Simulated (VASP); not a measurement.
# ZnSe (P4/nmm) in VASP: settings compared, part 2 of 2

VASP 6.6.1.

## Step 3: Single point, PBEsol

File INCAR:

```
PREC = Accurate ; ENCUT = 500
EDIFF = 1E-6 ; ISMEAR = 0
SIGMA = 0.01 ; LREAL = F
LASPH = T ; NELM = 120
ALGO = Normal ; ISIF = 2
LWAVE = F ; LCHARG = F
GGA = PS ; NBANDS = 26
GGA_COMPAT = F
```

File KPOINTS:

```
regular mesh
0
Gamma
  4 4 3
```

File POSCAR:

```
ZnSe
1.0
    4.1077020000      0.0000000000      0.0000000000
    0.0000000000      4.1077020000      0.0000000000
    0.0000000000      0.0000000000      6.0703500000
Zn Se
2 2
Direct
    0.0000000000      0.0000000000      0.0000000000
    0.5000000000      0.5000000000      0.0000000000
    0.0000000000      0.5000000000      0.2462800000
    0.5000000000      0.0000000000      0.7537200000
```

Potentials or basis: VASP PAW PBE potentials, release 64 (Zn, Se).

The run is started by

```sh
$ cat potpaw_PBE.64/Zn/POTCAR potpaw_PBE.64/Se/POTCAR > POTCAR
$ mpirun -np 1 vasp_std > vasp.out
```

OUTCAR:

```text
PREC = Accurate
   ENCUT = 500
   EDIFF = 1E-6
   ISMEAR = 0
   LREAL = F
   LASPH = T
   NELM = 120
   ISIF = 2
   GGA = PS

 ion  position               nearest neighbor table
   1  0.000  0.000  0.000-   3 2.54   4 2.54   3 2.54   4 2.54   2 2.90   2 2.90   2 2.90   2 2.90

   2  0.500  0.500  0.000-   3 2.54   4 2.54   4 2.54   3 2.54   1 2.90   1 2.90   1 2.90   1 2.90

   3  0.000  0.500  0.246-   1 2.54   2 2.54   1 2.54   2 2.54
   4  0.500  0.000  0.754-   1 2.54   2 2.54   2 2.54   1 2.54

  LATTYP: Found a simple tetragonal cell.
 ALAT       =     4.1077020000
 C/A-ratio  =     1.4777970749

  Lattice vectors:

 A1 = (   4.1077020000,   0.0000000000,   0.0000000000)
 A2 = (   0.0000000000,   4.1077020000,   0.0000000000)
 A3 = (   0.0000000000,   0.0000000000,   6.0703500000)

Analysis of symmetry for initial positions (statically):
=====================================================================
 Subroutine PRICEL returns:
[... 161 lines left out ...]
  free energy    TOTEN  =       -12.78566330 eV

  energy without entropy =      -12.78566330  energy(sigma->0) =      -12.78566330

 E-fermi :   0.5946     XC(G=0):  -8.8352

 val. band max:        0.5357575969   @ k =   0.0000   0.0000   0.0000
 cond. band min:       2.3854727739   @ k =   0.0000   0.0000   0.0000
 fundamental gap:      1.8497151770
 Fermi energy:         0.5946440167

 k-point     1 :       0.0000    0.0000    0.0000
  band No.  band energies     occupation
      1     -12.3646      2.00000
      2     -11.4362      2.00000
      3      -6.1788      2.00000
      4      -6.1776      2.00000
      5      -6.0943      2.00000
      6      -6.0943      2.00000
[... 337 lines left out ...]
     25       9.2278      0.00000
     26       9.2278      0.00000

------------------------ aborting loop because EDIFF is reached ----------------------------------------

  FORCE on cell =-STRESS in cart. coord.  units (eV):
  Direction    XX          YY          ZZ          XY          YZ          ZX
  --------------------------------------------------------------------------------------
  -------------------------------------------------------------------------------------
  Total       -1.6521924     -1.6521924     -1.4175260      0.0000000      0.0000000     -0.0000000
  in kB      -25.8439934    -25.8439934    -22.1732847      0.0000000      0.0000000     -0.0000000
  external PRESSURE =     -24.6204238 kB  Pullay stress =       0.0000000 kB

 VOLUME and BASIS-vectors are now :
 -----------------------------------------------------------------------------
  energy-cutoff  :      500.00
  volume of cell :      102.43
      direct lattice vectors                 reciprocal lattice vectors
     4.107702000  0.000000000  0.000000000     0.243445118  0.000000000  0.000000000
     0.000000000  4.107702000  0.000000000     0.000000000  0.243445118  0.000000000
     0.000000000  0.000000000  6.070350000     0.000000000  0.000000000  0.164735147

 POSITION                                       TOTAL-FORCE (eV/Angst)
 -----------------------------------------------------------------------------------
      0.00000      0.00000      0.00000         0.000000      0.000000      0.000000
      2.05385      2.05385      0.00000        -0.000000     -0.000000      0.000000
      0.00000      2.05385      1.49501        -0.000000      0.000000     -0.359616
      2.05385      0.00000      4.57534         0.000000      0.000000      0.359616
 -----------------------------------------------------------------------------------
    total drift:                                0.000000      0.000000     -0.000000

  FREE ENERGIE OF THE ION-ELECTRON SYSTEM (eV)
  ---------------------------------------------------
  free  energy   TOTEN  =       -12.7856632959 eV

  energy  without entropy=      -12.7856632959  energy(sigma->0) =      -12.78566330
```

OSZICAR:

```text
N       E                     dE             d eps       ncg     rms          rms(c)
DAV:   1     0.231199675329E+03    0.23120E+03   -0.16347E+04   624   0.149E+03
DAV:   2     0.928990892675E+01   -0.22191E+03   -0.21298E+03   632   0.324E+02
DAV:   3    -0.130168236453E+02   -0.22307E+02   -0.22102E+02   758   0.104E+02
DAV:   4    -0.134744461203E+02   -0.45762E+00   -0.45669E+00   696   0.148E+01
DAV:   5    -0.134775346196E+02   -0.30885E-02   -0.30881E-02   756   0.116E+00    0.673E+00
DAV:   6    -0.128123333551E+02    0.66520E+00   -0.17456E+00   838   0.344E+01    0.554E+00
DAV:   7    -0.127922888560E+02    0.20044E-01   -0.52866E-01   668   0.530E+00    0.248E+00
DAV:   8    -0.127859028891E+02    0.63860E-02   -0.11776E-02   734   0.965E-01    0.559E-01
DAV:   9    -0.127855258864E+02    0.37700E-03   -0.23583E-03   782   0.854E-01    0.916E-02
DAV:  10    -0.127856311948E+02   -0.10531E-03   -0.47492E-04   674   0.275E-01    0.273E-02
DAV:  11    -0.127856636280E+02   -0.32433E-04   -0.92152E-05   672   0.767E-02    0.140E-02
DAV:  12    -0.127856609887E+02    0.26394E-05   -0.14115E-05   740   0.249E-02    0.403E-03
DAV:  13    -0.127856631632E+02   -0.21746E-05   -0.72464E-06   662   0.137E-02    0.299E-03
DAV:  14    -0.127856632959E+02   -0.13263E-06   -0.43707E-07   458   0.464E-03
   1 F= -.12785663E+02 E0= -.12785663E+02  d E =-.204916E-18
```

It took 24 s on 1 thread of AMD EPYC 7R13 (Zen 3), shared host; peak memory 0.17 GiB.

What came out:

* Free energy: -12.7857 eV
* Pressure: -2.5 GPa
* Largest force: 0.360 eV/Å
* Band gap on the k mesh: 1.85 eV

Forces on the atoms (eV/Å):
```
Zn   0.000  0.000  0.000
Zn   0.000  0.000  0.000
Se   0.000  0.000 -0.360
Se   0.000  0.000  0.360
```

Caveat: the PAW data sets were made with another functional, which shifts forces and pressure a little.

## Step 4: Single point, BLYP

File INCAR:

```
SYSTEM = ZnSe
PREC = Accurate
ENCUT = 500
EDIFF = 1E-6
ISMEAR = 0
SIGMA = 0.01
LREAL = .False.
LASPH = .True.
NELM = 120
ALGO = Normal
ISIF = 2
LWAVE = .False.
LCHARG = .False.
GGA = B5
ALDAX = 1.0
AGGAX = 1.0
AGGAC = 1.0
ALDAC = 0.0
NBANDS = 26
GGA_COMPAT = .False.
```

File KPOINTS:

```
Automatic mesh
0
Gamma
  4 4 3
  0 0 0
```

POSCAR is that of step 3.

The run is started by

```sh
$ cat potpaw_PBE.64/Zn/POTCAR potpaw_PBE.64/Se/POTCAR > POTCAR
$ mpirun -np 1 vasp_std > vasp.out
```

Wall time 39 s (1 thread of AMD EPYC 7R13 (Zen 3), shared host); peak memory 0.17 GiB.

It converged, with:

* Free energy: -9.1149 eV
* Pressure: 3.1 GPa
* Largest force: 0.260 eV/Å
* Band gap on the k mesh: 1.82 eV

Forces on the atoms (eV/Å):
```
Zn   0.000  0.000  0.000
Zn   0.000  0.000  0.000
Se   0.000  0.000  0.260
Se   0.000  0.000 -0.260
```

Stress tensor (GPa, compression positive):
```
3.55 0.00 0.00
0.00 3.55 0.00
0.00 0.00 2.16
```

Levels at points of the mesh, in eV from the valence-band top:
| k point | band 16 | band 17 | band 18 | band 19 | band 20 | band 21 |
| --- | --- | --- | --- | --- | --- | --- |
| (0.00, 0.00, 0.00) | -0.01 | 0.00 | 0.00 | 1.82 | 1.93 | 3.17 |
| (0.50, 0.00, 0.00) | -1.50 | -0.75 | -0.75 | 3.42 | 3.42 | 6.01 |
| (0.50, 0.50, 0.00) | -2.09 | -1.98 | -1.98 | 3.54 | 3.54 | 3.55 |

Caveat: the cell stands under pressure; the PAW data sets were made with another functional, which shifts forces and pressure a little.

## Step 5: Summary

```csv
level,potentials or basis,gap on the mesh (eV),pressure (GPa),largest force (eV/Å)
LDA,"VASP PAW LDA potentials, release 64 (Zn, Se)",1.72,-4.3,0.59
PBEsol,"VASP PAW PBE potentials, release 64 (Zn, Se)",1.85,-2.5,0.36
BLYP,"VASP PAW PBE potentials, release 64 (Zn, Se)",1.82,3.1,0.26
```

Alike in all rows: task single point; no spin polarisation; cell as given; k mesh 4 × 4 × 3; cutoff (eV) 500; smearing gaussian 0.01 eV.

Caveats: the PAW data sets were made with another functional, which shifts forces and pressure a little (at least some runs); the cell stands under tension (at least some runs); the cell stands under pressure (at least some runs).

Absolute energies hang on the potentials; compare differences alone.
